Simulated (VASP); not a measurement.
A run of VASP 6.6.1:

INCAR

```
SYSTEM = PtSe2
  ALGO = Normal
  DIPOL = 0.5 0.5 0.500
  EDIFF = 1E-6
  ENCUT = 400
  GGA = PE
  GGA_COMPAT = .False.
  IDIPOL = 3
  ISIF = 2
  ISMEAR = 0
  IVDW = 12
  LASPH = .True.
  LCHARG = .True.
  LDIPOL = .True.
  LELF = .True.
  LREAL = .False.
  LVACPOTAV = .True.
  LVHAR = .True.
  LWAVE = .False.
  NBANDS = 18
  NELM = 120
  NELMDL = -8
  PREC = Accurate
  SIGMA = 0.1
```

KPOINTS

```
k-points
0
Gamma
  15 15 1
  0 0 0
```

Contents of POSCAR:

```
PtSe2
1.0
    3.6130000000      0.0000000000      0.0000000000
   -1.8065000000      3.1289497839      0.0000000000
    0.0000000000      0.0000000000     32.0000000000
Pt Se
1 2
Direct
    0.0000000000      0.0000000000      0.5000000000
    0.3333333333      0.6666666667      0.5446562500
    0.3333333333      0.6666666667      0.4553437500
```

Potentials or basis: VASP PAW PBE potentials, release 64 (Pt, Se).

The run is started by

```bash
$ cat potpaw_PBE.64/Pt/POTCAR potpaw_PBE.64/Se/POTCAR > POTCAR
$ mpirun -np 1 vasp_std > vasp.out
```

Hardware: 1 thread of Intel(R) Xeon(R) Processor (Emerald Rapids), on a shared host.

Question: How long does it take, and how much memory?

Answer: It took 2.2 min on 1 thread of Intel(R) Xeon(R) Processor (Emerald Rapids), on a shared host, peak memory 0.39 GiB. Counts: scf iterations 24, k points 27.
